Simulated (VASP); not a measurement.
Cu:

```xyz
2
Lattice="2.5600 0.0000 0.0000 -1.2800 2.2170 0.0000 0.0000 0.0000 4.1805" Properties=species:S:1:pos:R:3 pbc="T T T"
Cu    0.0000    1.4780    1.0451
Cu    1.2800    0.7390    3.1354
```

This isn't the form of Cu at room conditions, which is fcc.

```yaml
Program: VASP 6.6.1
Task: relaxation of cell and atoms
Functional: r2SCAN
Potentials_or_basis: VASP PAW PBE potentials, release 64 (Cu)
Cutoff: 660 eV
k_mesh: 19 × 19 × 11
Occupations: fermi-dirac, width 0.05 eV
Spin: no spin polarisation
```

At the start: pressure -4.8 GPa; volume 11.86 Å³/atom.

How do energy, volume and symmetry change on relaxing?

Over 6 steps the energy falls by 6.2 meV/atom and the volume is 11.48 Å³/atom (-3.2 %); space group P6_3/mmc (No. 194, to 0.1 Å) before and after.

The path:
```csv
step,energy change (eV),largest force (eV/Å),pressure (GPa),volume (Å³)
1,0.0000,0.0000,-4.76,23.73
2,-0.0079,0.0000,3.17,22.54
3,-0.0120,0.0000,0.01,22.97
4,-0.0120,0.0000,0.10,22.95
5,-0.0123,0.0000,0.08,22.96
6,-0.0124,0.0000,0.05,22.96
```

Final structure:
```
Cu
1.0
     2.52329    0.00000    0.00000
    -1.26164    2.18523    0.00000
     0.00000    0.00000    4.16432
Cu
2
Direct
  0.33333 0.66667 0.25000
  0.66667 0.33333 0.75000
```

Caveat: the PAW data sets were made with another functional, which shifts forces and pressure a little.

Time and hardware: the r2SCAN cell relaxation behind this (2 atoms in its input) took 34 min of wall time on one MPI rank of Intel Xeon Platinum 8259CL (Skylake/Cascade Lake). Launch command: `mpirun -np 1 vasp_std > vasp.out`. The host was shared with other jobs, which can slow a run.
